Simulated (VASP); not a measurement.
Write the native input for VASP 6.6.1 that does the following.

```
Task                   : single point
Functional             : PBE
Potentials or basis    : VASP PAW PBE potentials, release 64 (Hf_pv, Ge_d, O)
Cutoff                 : 520 eV
k mesh                 : 1 × 1 × 1
Occupations            : fermi-dirac, width 0.01 eV
Spin                   : no spin polarisation
Dipole correction      : no
Further INCAR settings : ALGO = Normal; EDIFF = 1e-06; NBANDS = 104
```

The structure of Hf7GeO15 (a cell with a defect) lies in POSCAR:

```
Hf7GeO15
1.0
    0.0000000000      5.0697034800      5.1017273300
    5.2943205200      0.0000000000      5.1017273300
    5.2943205200      5.0697034800      0.0000000000
Hf Ge O
7 1 15
Direct
    0.2524496770      0.0133804845      0.0187582951
    0.2651608636      0.4810591426      0.9990233289
    0.7919222192      0.9817515612      0.4943587291
    0.1952849558      0.0525399314      0.4999067875
    0.7216151570      0.5231005225      0.0075330101
    0.2376921011      0.4997044230      0.4718034373
    0.7581364331      0.9969036584      0.9811696298
    0.6669100688      0.5240604804      0.5315720562
    0.0228958821      0.3073475612      0.0752473332
    0.7172159542      0.6607357758      0.1989129710
    0.3756432241      0.4276739144      0.6997242055
    0.8905634671      0.9470906044      0.1912966498
    0.1284642658      0.3877507001      0.3413509826
    0.5995270892      0.9040544438      0.8356426458
    0.3438432647      0.6608027441      0.1083482706
    0.8442615805      0.1755155780      0.5945815449
    0.1441650849      0.8579327673      0.4035231598
    0.6273761968      0.3546474740      0.9167598717
    0.4064519353      0.0829907257      0.1582617627
    0.9039031698      0.6051200496      0.6659626086
    0.2020808970      0.1401994498      0.7202053902
    0.0894148326      0.7960842754      0.8270760466
    0.5684405091      0.2771872011      0.3586590774
```

These files were run (other wordings do the same):

INCAR

```
SYSTEM = Hf7GeO15
PREC = Accurate
ENCUT = 520
EDIFF = 1E-6
ISMEAR = -1
SIGMA = 0.01
LREAL = .FALSE.
LASPH = .TRUE.
NELM = 120
ALGO = Normal
ISIF = 2
LWAVE = .FALSE.
LCHARG = .TRUE.
GGA = PE
LELF = .TRUE.
LVHAR = .TRUE.
NBANDS = 104
GGA_COMPAT = .FALSE.
```

KPOINTS

```
Automatic mesh
0
G
  1 1 1
  0 0 0
```

Potentials or basis: VASP PAW PBE potentials, release 64 (Hf_pv, Ge_d, O).

Run with:

```sh
$ cat potpaw_PBE.64/Hf_pv/POTCAR potpaw_PBE.64/Ge_d/POTCAR potpaw_PBE.64/O/POTCAR > POTCAR
$ mpirun -np 1 vasp_gam > vasp.out
```

Results of the run:

```json
{
  "Pressure": "-2.8 GPa",
  "Largest force": "0.183 eV/Å"
}
```

Caveat: the k points lie up to 1.06 Å⁻¹ apart.

Wall time 49 s on 1 thread of Intel(R) Xeon(R) 6975P-C (Granite Rapids), on a shared host, peak memory 0.39 GiB.
